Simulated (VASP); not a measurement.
# SrCl2 in VASP: notebook, part 2 of 2

VASP 6.6.1. Earlier steps stand in the parts before.

## 3. Single point, HSE06

This run uses another cell than the first one, of 28.53 Å³/atom.

The input, POSCAR:

```
SrCl2
1.0
    0.0000000000      3.4976509413      3.4976509413
    3.4976509413      0.0000000000      3.4976509413
    3.4976509413      3.4976509413      0.0000000000
Sr Cl
1 2
Direct
    0.0000000000      0.0000000000      0.0000000000
    0.2500000000      0.2500000000      0.2500000000
    0.7500000000      0.7500000000      0.7500000000
```

The input, INCAR.step1:

```
SYSTEM = SrCl2
PREC = Accurate ; ENCUT = 520
EDIFF = 1E-5 ; ISMEAR = 0
SIGMA = 0.01 ; LREAL = .FALSE.
LASPH = .TRUE. ; NELM = 60
ALGO = Normal ; ISIF = 2
LWAVE = .TRUE. ; NBANDS = 19
GGA = PE
```

The input, INCAR.step2:

```
SYSTEM = SrCl2
PREC = Accurate ; ENCUT = 520
EDIFF = 1E-6 ; ISMEAR = 0
SIGMA = 0.01 ; LREAL = .FALSE.
LASPH = .TRUE. ; NELM = 60
ALGO = Normal ; ISIF = 2
LWAVE = .FALSE. ; LCHARG = .TRUE.
GGA = PE ; LHFCALC = .TRUE.
HFSCREEN = 0.2079 ; PRECFOCK = Normal
LELF = .TRUE. ; LVHAR = .TRUE.
NBANDS = 19 ; ISTART = 1
```

The input, KPOINTS:

```
regular mesh
0
G
  4 4 4
  0 0 0
```

Potentials or basis: VASP PAW PBE potentials, release 64 (Sr_sv, Cl).

Run with:

```sh
$ cat potpaw_PBE.64/Sr_sv/POTCAR potpaw_PBE.64/Cl/POTCAR > POTCAR
$ cp INCAR.step1 INCAR
$ mpirun -np 1 vasp_std > vasp.out
$ cp INCAR.step2 INCAR
$ mpirun -np 1 vasp_std > vasp.out
```

OUTCAR:

```text
SYSTEM = SrCl2
   PREC = Accurate
   ENCUT = 520
   EDIFF = 1E-6
   ISMEAR = 0
   LREAL = .FALSE.
   LASPH = .TRUE.
   NELM = 60
   ISIF = 2
   GGA = PE
   LHFCALC = .TRUE.
   HFSCREEN = 0.2079
   PRECFOCK = Normal
   ISTART = 1

 ion  position               nearest neighbor table
   1  0.000  0.000  0.000-   3 3.03   3 3.03   3 3.03   2 3.03   3 3.03   2 3.03   2 3.03   2 3.03

   2  0.250  0.250  0.250-   1 3.03   1 3.03   1 3.03   1 3.03
   3  0.750  0.750  0.750-   1 3.03   1 3.03   1 3.03   1 3.03

  LATTYP: Found a face centered cubic cell.
 ALAT       =     6.9953018826

  Lattice vectors:

 A1 = (   0.0000000000,   3.4976509413,   3.4976509413)
 A2 = (   3.4976509413,   0.0000000000,   3.4976509413)
 A3 = (   3.4976509413,   3.4976509413,   0.0000000000)

Analysis of symmetry for initial positions (statically):
=====================================================================
 Subroutine PRICEL returns:
 Original cell was already a primitive cell.

 Routine SETGRP: Setting up the symmetry group for a
 face centered cubic supercell.

 Subroutine GETGRP returns: Found 48 space group operations
 (whereof 48 operations were pure point group operations)
 out of a pool of 48 trial point group operations.

The static configuration has the point symmetry O_h .

Analysis of symmetry for dynamics (positions and initial velocities):
=====================================================================
 Subroutine PRICEL returns:
 Original cell was already a primitive cell.

 Routine SETGRP: Setting up the symmetry group for a
 face centered cubic supercell.

 Subroutine GETGRP returns: Found 48 space group operations
 (whereof 48 operations were pure point group operations)
 out of a pool of 48 trial point group operations.

The dynamic configuration has the point symmetry O_h .

 Subroutine INISYM returns: Found 48 space group operations
 (whereof 48 operations are pure point group operations),
 and found     1 'primitive' translations

----------------------------------------------------------------------------------------

                                     Primitive cell

  volume of cell :      85.5775

  direct lattice vectors                    reciprocal lattice vectors
     0.000000000  3.497650941  3.497650941    -0.142953087  0.142953087  0.142953087
     3.497650941  0.000000000  3.497650941     0.142953087 -0.142953087  0.142953087
     3.497650941  3.497650941  0.000000000     0.142953087  0.142953087 -0.142953087

  length of vectors
     4.946425398  4.946425398  4.946425398     0.247602010  0.247602010  0.247602010

  position of ions in fractional coordinates (direct lattice)
     0.000000000  0.000000000  0.000000000
     0.250000000  0.250000000  0.250000000
     0.750000000  0.750000000  0.750000000

  ion indices of the primitive-cell ions
   primitive index   ion index
                 1           1
                 2           2
                 3           3

----------------------------------------------------------------------------------------

 KPOINTS: regular mesh

Automatic generation of k-mesh.
[... 27 lines left out ...]
  0.500000  0.250000  0.000000     24.000000
 -0.250000  0.250000  0.000000     12.000000
  0.500000  0.500000  0.000000      3.000000
 -0.250000  0.500000  0.250000      6.000000
   k-points           NKPTS =      8   k-points in BZ     NKDIM =     64   number of bands    NBANDS=     19
   number of dos      NEDOS =    301   number of ions     NIONS =      3
   total plane-waves  NPLWV =  64000
   dimension x,y,z NGX =    40 NGY =   40 NGZ =   40
   dimension x,y,z NGXF=    80 NGYF=   80 NGZF=   80
   ions per type =               1   2
   NGX,Y,Z   is equivalent  to a cutoff of  13.44, 13.44, 13.44 a.u.
   NGXF,Y,Z  is equivalent  to a cutoff of  26.89, 26.89, 26.89 a.u.
 SYSTEM =  SrCl2
   PREC   = accura    normal or accurate (medium, high low for compatibility)
   ISTART =      1    job   : 0-new  1-cont  2-samecut
   ICHARG =      0    charge: 1-file 2-atom 10-const
   ISPIN  =      1    spin polarized calculation?
   LNONCOLLINEAR =      F non collinear calculations
   LSORBIT =      F    spin-orbit coupling
   LASPH  =      T    aspherical Exc in radial PAW
   ENCUT  =  520.0 eV  38.22 Ry    6.18 a.u.   9.20  9.20  9.20*2*pi/ulx,y,z
   NELM   =     60;   NELMIN=  2; NELMDL=  0     # of ELM steps
   EDIFF  = 0.1E-05   stopping-criterion for ELM
   LREAL  =      F    real-space projection
   EDIFFG = 0.1E-04   stopping-criterion for IOM
   NSW    =      0    number of steps for IOM
   IBRION =     -1    ionic relax: 0-MD 1-quasi-New 2-CG
   NFREE  =      0    steps in history (QN), initial steepest desc. (CG)
   ISIF   =      2    stress and relaxation
   ISYM   =      3    0-nonsym 1-usesym 2-fastsym
   POTIM  = 0.5000    time-step for ionic-motion
   TEBEG  =    0.0;   TEEND  =   0.0 temperature during run
   PSTRESS=    0.0 pullay stress
   NELECT =      24.0000    total number of electrons
   NUPDOWN=      -1.0000    fix difference up-down
   EMIN   =  10.00;   EMAX   =-10.00  energy-range for DOS
   EFERMI =   0.00;   METHOD = LEGACY
   ISMEAR =     0;   SIGMA  =   0.01  broadening in eV -4-tet -1-fermi 0-gaus
   EFERMI_NEDOS =   21; number of points for ismear=-14 and -15
   IALGO  =     38    algorithm
   IMIX   =      1    mixing-type and parameters
     AMIX     =   0.40;   BMIX     =  1.00
     AMIX_MAG =   1.60;   BMIX_MAG =  1.00
  volume/ion in A,a.u.               =      28.53       192.50
  Fermi-wavevector in a.u.,A,eV,Ry     =   1.071582  2.024997 15.623409  1.148288
  Thomas-Fermi vector in A             =   2.207327
   LORBIT       =      0    0 simple, 1 ext, 2 COOP (PROOUT), +10 PAW based schemes
   GGA     = PE    functional components
   LHFCALC =     T    Hartree Fock is set to
   PRECFOCK=normal    Normal, Fast or Accurate (Low or Medium for compatibility)
   ENCUT4O =  -1.0   cutoff for four orbital integrals eV
   NKREDX  =     1    reduce k-point grid by
   NKREDY  =     1    reduce k-point grid by
   NKREDZ  =     1    reduce k-point grid by
   AEXX    =    0.2500 exact exchange contribution
   HFSCREEN=    0.2079 screening length (either q_TF or 0.3 A-1)
   HFSCREENC=   0.2079 screening length for correlation (either q_TF or 0.3 A-1)
   ENCUTFOCK=  -1.0 apply spherical cutoff to Coloumb kernel
   IVDW    =     0    specifies the selected vdW correction
   LEPSILON=     F    determine dielectric tensor
   LRPA    =     F    only Hartree local field effects (RPA)
 non-spin polarized calculation
 Gauss-broadening in eV      SIGMA  =   0.01
  energy-cutoff  :      520.00
  volume of cell :       85.58
 maximum number of plane-waves:      2332
 NGX is ok and might be reduce to    40

 number of electron      24.0000002 magnetization

 Free energy of the ion-electron system (eV)
  ---------------------------------------------------
  ext. energy  EPLUGINS =         0.00000000
  ---------------------------------------------------
  free energy    TOTEN  =       -14.81299876 eV

  energy without entropy =      -14.81299876  energy(sigma->0) =      -14.81299876

 E-fermi :  -0.6571     XC(G=0):  -6.8780

 val. band max:       -0.8231776308   @ k =   0.5000   0.5000   0.0000
 cond. band min:       5.7609724414   @ k =   0.0000   0.0000   0.0000
 fundamental gap:      6.5841500722
 Fermi energy:        -0.6571208294

 k-point     1 :       0.0000    0.0000    0.0000
  band No.  band energies     occupation
      1     -35.8049      2.00000
      2     -16.5201      2.00000
      3     -16.5200      2.00000
      4     -16.5200      2.00000
      5     -15.3503      2.00000
      6     -14.4435      2.00000
[... 153 lines left out ...]
      6     -14.5901      2.00000
[... 11 lines left out ...]
     18      10.1833      0.00000
     19      11.2733      0.00000

------------------------ aborting loop because EDIFF is reached ----------------------------------------

  FORCE on cell =-STRESS in cart. coord.  units (eV):
  Direction    XX          YY          ZZ          XY          YZ          ZX
  --------------------------------------------------------------------------------------
  -------------------------------------------------------------------------------------
  Total        0.1362962      0.1362962      0.1362962     -0.0000000     -0.0000000     -0.0000000
  in kB        2.5517313      2.5517313      2.5517313     -0.0000000     -0.0000000     -0.0000000
  external PRESSURE =       2.5517313 kB  Pullay stress =       0.0000000 kB

 VOLUME and BASIS-vectors are now :
 -----------------------------------------------------------------------------
  energy-cutoff  :      520.00
  volume of cell :       85.58
      direct lattice vectors                 reciprocal lattice vectors
     0.000000000  3.497650941  3.497650941    -0.142953087  0.142953087  0.142953087
     3.497650941  0.000000000  3.497650941     0.142953087 -0.142953087  0.142953087
     3.497650941  3.497650941  0.000000000     0.142953087  0.142953087 -0.142953087

 POSITION                                       TOTAL-FORCE (eV/Angst)
 -----------------------------------------------------------------------------------
      0.00000      0.00000      0.00000         0.000000     -0.000000      0.000000
      1.74883      1.74883      1.74883         0.000000      0.000000      0.000000
      5.24648      5.24648      5.24648        -0.000000     -0.000000     -0.000000
 -----------------------------------------------------------------------------------
    total drift:                                0.000000     -0.000000     -0.000000

  FREE ENERGIE OF THE ION-ELECTRON SYSTEM (eV)
  ---------------------------------------------------
  free  energy   TOTEN  =       -14.8129987593 eV

  energy  without entropy=      -14.8129987593  energy(sigma->0) =      -14.81299876
```

It took 18 min on 1 thread of AMD EPYC 7R13, shared host; peak memory 0.35 GiB.

Results:

| Property | Result |
| --- | --- |
| Free energy | -14.8130 eV |
| Pressure | 0.3 GPa |
| Band gap on the k mesh | 6.58 eV (least direct gap 6.82 eV) |

Levels at points of the mesh, in eV from the valence-band top:
```tsv
k point	band 8	band 9	band 10	band 11	band 12	band 13	band 14	band 15	band 16	band 17
(0.00, 0.00, 0.00)	-2.25	-2.25	-0.36	-0.36	-0.36	6.58	7.52	7.52	10.36	10.36
(0.50, 0.00, 0.00)	-1.64	-1.57	-1.39	-1.12	-1.12	8.18	8.18	9.05	9.10	10.21
(0.50, 0.50, 0.00)	-2.02	-2.02	-0.41	-0.41	0.00	6.82	8.53	9.18	9.57	9.57
```

Caveat: the PAW data sets were made with another functional, which shifts forces and pressure a little. A k mesh can miss the band edges.
